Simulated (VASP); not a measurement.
Input of a VASP 6.6.1 run:

Contents of INCAR:

```
  PREC = Accurate
  ENCUT = 500
  EDIFF = 1E-6
  ISMEAR = 0
  SIGMA = 0.2
  LREAL = False
  LASPH = True
  NELM = 120
  ALGO = Normal
  ISIF = 2
  LWAVE = False
  LCHARG = True
  GGA = PE
  LELF = True
  LVHAR = True
  NBANDS = 15
  GGA_COMPAT = False
```

KPOINTS

```
Automatic mesh
0
Gamma
  8 8 8
```

The input POSCAR:

```
Al2Pt
1.0
    0.0000000000      2.0091336491      5.6923720654
    2.0119981212      0.0000000000      5.6923720654
    2.0119981212      2.0091336491      0.0000000000
Al Pt
2 1
Direct
    0.3418861106      0.3418861106      0.6581138894
    0.6581138894      0.6581138894      0.3418861106
    0.0000000000      0.0000000000      0.0000000000
```

Potentials or basis: VASP PAW PBE potentials, release 64 (Al, Pt).

Launch:

```console
$ cat potpaw_PBE.64/Al/POTCAR potpaw_PBE.64/Pt/POTCAR > POTCAR
$ mpirun -np 1 vasp_std > vasp.out
```

Task: Predict the pressure.

Result: 0.0 GPa.

Task: Predict the band gap on the k mesh.

Result: Zero (bands 8 and 9 overlap by 1.07 eV).

Stress tensor (GPa, compression positive):
```
-0.12  0.00  0.00
 0.00  0.01  0.00
 0.00  0.00  0.04
```

Caveat: spin-orbit coupling is left out, which moves the levels of the heavy elements.

The PBE single point behind this (3 atoms in its input) took 88 s of wall time on one MPI rank of Intel Xeon 8259CL. The host was shared with other jobs.
